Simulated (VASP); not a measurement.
Crystal: B2Te.

```
B Te
1.0
     0.00000    3.58938    3.58938
     3.58938    0.00000    3.58938
     3.58938    3.58938    0.00000
B Te
4 2
Direct
  0.62500 0.62500 0.62500
  0.12500 0.62500 0.62500
  0.62500 0.62500 0.12500
  0.62500 0.12500 0.62500
  0.00000 0.00000 0.00000
  0.25000 0.25000 0.25000
```

| Property | Result |
| --- | --- |
| Program | VASP 6.6.1 |
| Task | relaxation of cell and atoms |
| Functional | PBE |
| Potentials or basis | VASP PAW PBE potentials, release 64 (B, Te) |
| Cutoff | 500 eV |
| k mesh | 4 × 4 × 4 |
| Occupations | gaussian, width 0.1 eV |
| Spin | no spin polarisation |

At the start: pressure -6.2 GPa; volume 15.41 Å³/atom.

Q: How do energy, volume and symmetry change on relaxing?

A: Over 4 steps the energy falls by 38.7 meV/atom and the volume is 13.68 Å³/atom (-11.3 %); space group Fd-3m (No. 227, to 0.1 Å) before and after.

The path:
```csv
step,energy change (eV),largest force (eV/Å),pressure (GPa),volume (Å³)
1,0.0000,0.0000,-6.18,92.49
2,-0.2097,0.0000,-2.39,84.75
3,-0.2291,0.0000,1.01,80.97
4,-0.2321,0.0000,-0.12,82.05
```

Final structure:
```yaml
crystal:
  lattice:
    - [0.00000, 3.44892, 3.44892]
    - [3.44892, 0.00000, 3.44892]
    - [3.44892, 3.44892, 0.00000]
  atoms:
    - { symbol: B, position: [0.62500, 0.62500, 0.62500] }
    - { symbol: B, position: [0.12500, 0.62500, 0.62500] }
    - { symbol: B, position: [0.62500, 0.62500, 0.12500] }
    - { symbol: B, position: [0.62500, 0.12500, 0.62500] }
    - { symbol: Te, position: [0.00000, 0.00000, 0.00000] }
    - { symbol: Te, position: [0.25000, 0.25000, 0.25000] }
```

Caveat: the k points lie up to 0.39 Å⁻¹ apart in the final cell, too coarse for converged energies and pressures of a metal.

Timing: the PBE cell relaxation behind this (6 atoms in its input) took 2.4 min of wall time on one MPI rank of Intel Xeon 8259CL. Command: `mpirun -np 1 vasp_std > vasp.out`. The host was shared with other jobs.
